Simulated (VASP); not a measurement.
# MgO in VASP: single point with PBE+D3(BJ)

Aim: the single point of MgO with PBE+D3(BJ).

Program: VASP 6.6.1. These are calculated values, not measurements. Logs are shortened: lines on timing, memory, paths and dates and some standing lists are left out, and cuts for length are marked.

### Step 1. The cell of the first run

The cell holds a slab with vacuum, 4 atoms: a = 3.295 Å, b = 3.295 Å, c = 17.500 Å, α = 90.00°, β = 90.00°, γ = 120.00°.

### Step 2. Single point, PBE+D3(BJ) (layers slid over each other)

File INCAR:

```
PREC = Accurate ; ENCUT = 520
EDIFF = 1E-6 ; ISMEAR = 0
SIGMA = 0.05 ; LREAL = False
LASPH = True ; NELM = 120
ALGO = Normal ; ISIF = 2
LWAVE = False ; LCHARG = False
LDIPOL = True ; IDIPOL = 3
DIPOL = 0.5 0.5 0.371 ; GGA = PE
IVDW = 12 ; NBANDS = 16
GGA_COMPAT = False ; NELMDL = -8
```

File KPOINTS:

```
regular mesh
0
Gamma
  9 9 1
```

File POSCAR:

```
MgO
1.0
    3.2945171183      0.0000000000      0.0000000000
   -1.6472585592      2.8531355176      0.0000000000
    0.0000000000      0.0000000000     17.5000000000
Mg O
2 2
Direct
    0.3333333333      0.6666666667      0.2571428571
    0.6666666667      1.3333333333      0.4857142857
    0.6666666667      0.3333333333      0.2571428571
    0.3333333333      1.6666666667      0.4857142857
```

Potentials or basis: VASP PAW PBE potentials, release 64 (Mg, O).

On the command line:

```sh
$ cat potpaw_PBE.64/Mg/POTCAR potpaw_PBE.64/O/POTCAR > POTCAR
$ mpirun -np 1 vasp_std > vasp.out
```

OUTCAR:

```text
PREC = Accurate
   ENCUT = 520
   EDIFF = 1E-6
   ISMEAR = 0
   LREAL = False
   LASPH = True
   NELM = 120
   ISIF = 2
   GGA = PE
   IVDW = 12
   NELMDL = -8
 IVDW          = 12

 ion  position               nearest neighbor table
   1  0.333  0.667  0.257-   3 1.90   3 1.90   3 1.90
   2  0.667  0.333  0.486-   4 1.90   4 1.90   4 1.90
   3  0.667  0.333  0.257-   1 1.90   1 1.90   1 1.90
   4  0.333  0.667  0.486-   2 1.90   2 1.90   2 1.90

  LATTYP: Found a hexagonal cell.
 ALAT       =     3.2945171183
 C/A-ratio  =     5.3118558416

  Lattice vectors:

 A1 = (   3.2945171183,   0.0000000000,   0.0000000000)
 A2 = (  -1.6472585592,   2.8531355176,   0.0000000000)
 A3 = (   0.0000000000,   0.0000000000,  17.5000000000)

Analysis of symmetry for initial positions (statically):
=====================================================================
 Subroutine PRICEL returns:
 Original cell was already a primitive cell.

 Routine SETGRP: Setting up the symmetry group for a
 hexagonal supercell.

 Subroutine GETGRP returns: Found 12 space group operations
 (whereof  6 operations were pure point group operations)
 out of a pool of 24 trial point group operations.

The static configuration has the point symmetry C_3v.
 The point group associated with its full space group is D_3d.

Analysis of symmetry for dynamics (positions and initial velocities):
=====================================================================
 Subroutine PRICEL returns:
 Original cell was already a primitive cell.

 Routine SETGRP: Setting up the symmetry group for a
 hexagonal supercell.

 Subroutine GETGRP returns: Found 12 space group operations
 (whereof  6 operations were pure point group operations)
 out of a pool of 24 trial point group operations.

The dynamic configuration has the point symmetry C_3v.
 The point group associated with its full space group is D_3d.

 Subroutine INISYM returns: Found 12 space group operations
 (whereof  6 operations are pure point group operations),
 and found     1 'primitive' translations

----------------------------------------------------------------------------------------

                                     Primitive cell

  volume of cell :     164.4948

  direct lattice vectors                    reciprocal lattice vectors
     3.294517118  0.000000000  0.000000000     0.303534620  0.175245794  0.000000000
    -1.647258559  2.853135518  0.000000000     0.000000000  0.350491589  0.000000000
     0.000000000  0.000000000 17.500000000     0.000000000  0.000000000  0.057142857

[... 85 lines left out ...]
   NELECT =      16.0000    total number of electrons
   NUPDOWN=      -1.0000    fix difference up-down
   EMIN   =  10.00;   EMAX   =-10.00  energy-range for DOS
   EFERMI =   0.00;   METHOD = LEGACY
   ISMEAR =     0;   SIGMA  =   0.05  broadening in eV -4-tet -1-fermi 0-gaus
   EFERMI_NEDOS =   21; number of points for ismear=-14 and -15
   IALGO  =     38    algorithm
   IMIX   =      4    mixing-type and parameters
     AMIX     =   0.40;   BMIX     =  1.00
     AMIX_MAG =   1.60;   BMIX_MAG =  1.00
  volume/ion in A,a.u.               =      41.12       277.52
  Fermi-wavevector in a.u.,A,eV,Ry     =   0.752889  1.422753  7.712344  0.566841
  Thomas-Fermi vector in A             =   1.850203
   LORBIT       =      0    0 simple, 1 ext, 2 COOP (PROOUT), +10 PAW based schemes
   GGA     = PE    functional components
   LHFCALC =     F    Hartree Fock is set to
   AEXX    =    0.0000 exact exchange contribution
   IVDW    =    12    specifies the selected vdW correction
   LEPSILON=     F    determine dielectric tensor
   LRPA    =     F    only Hartree local field effects (RPA)
 non-spin polarized calculation
 Gauss-broadening in eV      SIGMA  =   0.05
  energy-cutoff  :      520.00
  volume of cell :      164.49
 maximum number of plane-waves:      4470
 NGX is ok and might be reduce to    28
   NGX = 13   NGY = 13   NGZ = 65

 dipolmoment           0.000000      0.000000      0.000345 electrons x Angstroem

 number of electron      15.9999995 magnetization

 dipolmoment           0.000000      0.000000     -0.000000 electrons x Angstroem

 Free energy of the ion-electron system (eV)
  ---------------------------------------------------
  ext. energy  EPLUGINS =         0.00000000
  ---------------------------------------------------
  free energy    TOTEN  =       -22.01505535 eV

  energy without entropy =      -22.01505535  energy(sigma->0) =      -22.01505535

 E-fermi :  -3.4305     XC(G=0):  -3.8232

 val. band max:       -3.6788280605   @ k =   0.3333   0.3333   0.0000
 cond. band min:      -0.6355123182   @ k =   0.0000   0.0000   0.0000
 fundamental gap:      3.0433157423
 Fermi energy:        -3.4304722298

 k-point     1 :       0.0000    0.0000    0.0000
  band No.  band energies     occupation
      1     -19.0238      2.00000
      2     -19.0051      2.00000
      3      -4.9021      2.00000
      4      -4.3775      2.00000
      5      -3.9940      2.00000
      6      -3.9940      2.00000
[... 205 lines left out ...]
      3      -5.3754      2.00000
      4      -5.3112      2.00000
      5      -5.2541      2.00000
      6      -5.2541      2.00000
[... 8 lines left out ...]
     15       5.6439      0.00000
     16       7.1215      0.00000

------------------------ aborting loop because EDIFF is reached ----------------------------------------

 vacuum level on the upper side and lower side of the slab       (xc-potential included)        -0.080        -0.080

 Edisp (eV)   -0.43091

 E8    (eV) :    -0.1743

  FORCE on cell =-STRESS in cart. coord.  units (eV):
  Direction    XX          YY          ZZ          XY          YZ          ZX
  --------------------------------------------------------------------------------------
  -------------------------------------------------------------------------------------
  Total      -0.03324    -0.03324    -0.73054     0.00000    -0.00000     0.00000
  in kB      -0.32375    -0.32375    -7.11541     0.00000    -0.00000     0.00000
  external pressure =       -2.59 kB  Pullay stress =        0.00 kB

 VOLUME and BASIS-vectors are now :
 -----------------------------------------------------------------------------
  energy-cutoff  :      520.00
  volume of cell :      164.49
      direct lattice vectors                 reciprocal lattice vectors
     3.294517118  0.000000000  0.000000000     0.303534620  0.175245794  0.000000000
    -1.647258559  2.853135518  0.000000000     0.000000000  0.350491589  0.000000000
     0.000000000  0.000000000 17.500000000     0.000000000  0.000000000  0.057142857

 POSITION                                       TOTAL-FORCE (eV/Angst)
 -----------------------------------------------------------------------------------
     -0.00000      1.90209      4.50000         0.000000      0.000000      0.156895
      1.64726      0.95105      8.50000         0.000000     -0.000000     -0.156895
      1.64726      0.95105      4.50000         0.000000      0.000000      0.013305
     -0.00000      1.90209      8.50000        -0.000000      0.000000     -0.013305
 -----------------------------------------------------------------------------------
    total drift:                               -0.000000      0.000000     -0.000008

  FREE ENERGIE OF THE ION-ELECTRON SYSTEM (eV)
  ---------------------------------------------------
  free  energy   TOTEN  =       -22.4459620870 eV

  energy  without entropy=      -22.4459620870  energy(sigma->0) =      -22.44596209

 vacuum level on the upper side and lower side of the slab         1.785         1.786
```

It took 36 s on 1 thread of Intel Xeon 8481C, shared host; peak memory 0.32 GiB.

Results:

* Free energy: -22.4460 eV
* Largest force: 0.157 eV/Å
* Band gap on the k mesh: 3.04 eV (least direct gap 3.35 eV)
* Dispersion energy per atom: -0.108 eV

Forces on the atoms (eV/Å):
```
Mg   0.000  0.000  0.157
Mg   0.000  0.000 -0.157
O    0.000  0.000  0.013
O    0.000  0.000 -0.013
```

Caveat: the cell differs from its parent crystal (layers slid over each other).
